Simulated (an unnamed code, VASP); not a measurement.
## Li2Rh: VASP beside the unnamed code

```
Li Rh
1.0
     2.72791    0.00000    0.00000
    -1.36396    2.36244    0.00000
     0.00000    0.00000    6.87905
Li Rh
2 1
Cartesian
  0.0000 1.5750 2.0670
  1.3640 0.7875 4.8120
  0.0000 0.0000 0.0000
```

Alike in both runs: task relaxation of cell and atoms; functional PBE; k mesh 9 × 9 × 4; occupations gaussian, width 0.1 eV; no spin polarisation.

|  | VASP | unnamed code |
| --- | --- | --- |
| version | VASP 6.6.1 | unnamed code |
| potentials or method | VASP PAW PBE potentials, release 64 (Li_sv, Rh_pv) | scalar-relativistic, plane waves, PAW |
| plane-wave cutoff (eV) | 600 | 420 |
| valence electrons in the cell | 21 | 23 |

|  | VASP | unnamed code | unnamed code less VASP |
| --- | --- | --- | --- |
| gap on the k mesh at the Fermi level, each at its own relaxed structure (eV) | none | none | - |
| relaxed volume (Å³/atom) | 14.71 | 14.78 | +0.072 |
| relaxed length of the cell vector where the two differ most in proportion (Å) | 2.722 | 2.728 | +0.0060 |

A gap of «none» marks a metal or a gap that the smearing closes. VASP's potentials hold 21 valence electrons a cell and the unnamed code's 23, so a difference there can come from the potentials and not from the codes.

Noted on VASP's run: the cutoff is under 1.25 times that of the potentials, so the pressure is a little rough.

Cost of the runs:

|  | VASP | unnamed code |
| --- | --- | --- |
| wall time | not given | 3.2 s |
| run on | 1 core | 1 thread |
| processor | Intel Xeon Platinum 8488C (Sapphire Rapids) | Intel Xeon Platinum 8488C (Sapphire Rapids) |
| launch command | `mpirun -np 1 vasp_std > vasp.out` | `dft run input.yaml --threads 1 --pin off --max-ram 2048MiB --backend cpu --events-out ev --progress --plain --runs-dir out` |

Each run was timed once on a host shared with other jobs, which can slow it. The unnamed code's time covers its whole relaxation, of 2 steps. The unnamed code was a development build. These times show the scale of the cost.
